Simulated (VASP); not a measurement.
Wanted: the native input for a VASP 6.6.1 run.

```
Task                   : single point
Functional             : PBE
Potentials or basis    : VASP PAW PBE potentials, release 64 (Si, C)
Cutoff                 : 600 eV
k mesh                 : 18 × 18 × 6
Occupations            : gaussian, width 0.1 eV
Spin                   : no spin polarisation
Dipole correction      : no
Further INCAR settings : ALGO = Normal; EDIFF = 1e-06; NBANDS = 16
```

The structure of Si3C lies in POSCAR:

```
Si3C
1.0
    2.8872474538      0.0000000000      0.0000000000
   -1.4436237269      2.5004296420      0.0000000000
    0.0000000000      0.0000000000      6.6546277346
Si C
3 1
Direct
    0.3333333333      0.6666666667      0.5000000000
    0.6666666667      0.3333333333      0.1831177543
    0.6666666667      0.3333333333      0.8168822457
    0.3333333333      0.6666666667      0.0000000000
```

These files were run (other wordings do the same):

INCAR

```
ALGO = Normal
EDIFF = 1E-6
ENCUT = 600
GGA = PE
GGA_COMPAT = False
ISIF = 2
ISMEAR = 0
LASPH = True
LCHARG = False
LREAL = False
LWAVE = False
NBANDS = 16
NELM = 120
PREC = Accurate
SIGMA = 0.1
```

KPOINTS

```
k-points
0
Gamma
  18 18 6
```

Potentials or basis: VASP PAW PBE potentials, release 64 (Si, C).

Run with:

```bash
$ cat potpaw_PBE.64/Si/POTCAR potpaw_PBE.64/C/POTCAR > POTCAR
$ mpirun -np 1 vasp_std > vasp.out
```

Results of the run:

```json
{
  "Pressure": "0.0 GPa",
  "Largest force": "0.015 eV/Å",
  "Band gap on the k mesh": "zero (bands 8 and 9 overlap by 7.90 eV)"
}
```

It took 2 min on 1 thread of Intel(R) Xeon(R) Processor (Emerald Rapids) (shared host), peak memory 0.25 GiB.
